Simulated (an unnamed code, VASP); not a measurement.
Sn5Ge: VASP beside the unnamed code

Contents of INCAR:

```
SYSTEM = Sn5Ge
ALGO = Normal ; EDIFF = 1E-6
ENCUT = 520 ; GGA = PE
ISIF = 2 ; ISMEAR = -1
LASPH = .True. ; LCHARG = .False.
LREAL = .False. ; LWAVE = .False.
NBANDS = 51 ; NELM = 100
PREC = Accurate ; SIGMA = 0.02
```

Contents of KPOINTS:

```
k-points
0
Gamma
  6 6 2
  0 0 0
```

The input POSCAR:

```
Sn5Ge
1.0
    4.5519137646      0.0000000000      0.0000000000
   -2.2759568823      3.9420729559      0.0000000000
    0.0000000000      0.0000000000     11.1084316649
Ge Sn
1 5
Direct
    0.0000000000      0.0000000000     -0.0008948992
    0.6666666667      0.3333333333      0.6727183720
    0.3333333333      0.6666666667      0.3280768602
    0.6666666667      0.3333333333      0.9288297058
    0.3333333333      0.6666666667      0.5828803769
    0.0000000000      0.0000000000      0.2383895844
```

Input for the unnamed code:

```yaml
crystal:
  lattice:
    - [4.5519137646, 0.0, 0.0]
    - [-2.2759568823, 3.9420729559, 0.0]
    - [0.0, 0.0, 11.1084316649]
  atoms:
    - { symbol: Ge, position: [0.0, 0.0, -0.0008948992] }
    - { symbol: Sn, position: [0.6666666667, 0.3333333333, 0.672718372] }
    - { symbol: Sn, position: [0.3333333333, 0.6666666667, 0.3280768602] }
    - { symbol: Sn, position: [0.6666666667, 0.3333333333, 0.9288297058] }
    - { symbol: Sn, position: [0.3333333333, 0.6666666667, 0.5828803769] }
    - { symbol: Sn, position: [0.0, 0.0, 0.2383895844] }
kpoints:
  mp_grid: { grid: [6, 6, 2] }
  band_path:
    path:
      - [[0.0, 0.0, 0.0], [0.5, 1.462448593215e-17, -8.973636253287e-18], [0.3333333333333, 0.3333333333333, -5.982424168858e-18], [0.0, 0.0, 0.0], [4.520939672754e-35, -5.172516181992e-35, 0.5], [0.5, 1.500068716449e-17, 0.5], [0.3333333333333, 0.3333333333333, 0.5], [4.520939672754e-35, -5.172516181992e-35, 0.5]]
      - [[0.5, 1.500068716449e-17, 0.5], [0.5, 1.462448593215e-17, -8.973636253287e-18]]
      - [[0.3333333333333, 0.3333333333333, 0.5], [0.3333333333333, 0.3333333333333, -5.982424168858e-18]]
    npoints: 10
hamiltonian:
  xc: pbe
scf:
  occupations: { method: fermi_dirac, width: 0.02 }
  n_extra_bands: 5
output:
  forces: true
  stress: true
  eigenvalues: true
```

Alike in both runs: task single point; functional PBE; k mesh 6 × 6 × 2; occupations fermi-dirac, width 0.02 eV; no spin polarisation.

```csv
,VASP,unnamed code
version,VASP 6.6.1,unnamed code
potentials or method,"VASP PAW PBE potentials, release 64 (Ge_d, Sn_d)","plane waves, PAW"
plane-wave cutoff (eV),520,420
valence electrons in the cell,84,84
```

```csv
,VASP,unnamed code,unnamed code less VASP
pressure (GPa),1.7,1.7,+0.05
rms of the force components (eV/Å),0.022,0.022,+0.0003
```

Atom by atom the forces differ by 0.001 eV/Å (rms over components). With one functional, cell and mesh, what is left measures potentials, basis and numerics.

Time and hardware:

|  | VASP | unnamed code |
| --- | --- | --- |
| wall time | not given | 15 s |
| run on | 1 core | 2 threads |
| processor | Intel Xeon 8259CL | AMD EPYC 7R13 (Zen 3) |
| launch command | `mpirun -np 1 vasp_std > vasp.out` | `dft run input.yaml --threads 2 --pin off --max-ram 20275MiB --backend cpu --events-out ev --progress --plain --runs-dir out` |

Each time is that of a single run on a shared host, so it is rough. A run may also have computed things that aren't shown. The unnamed code was a development build.
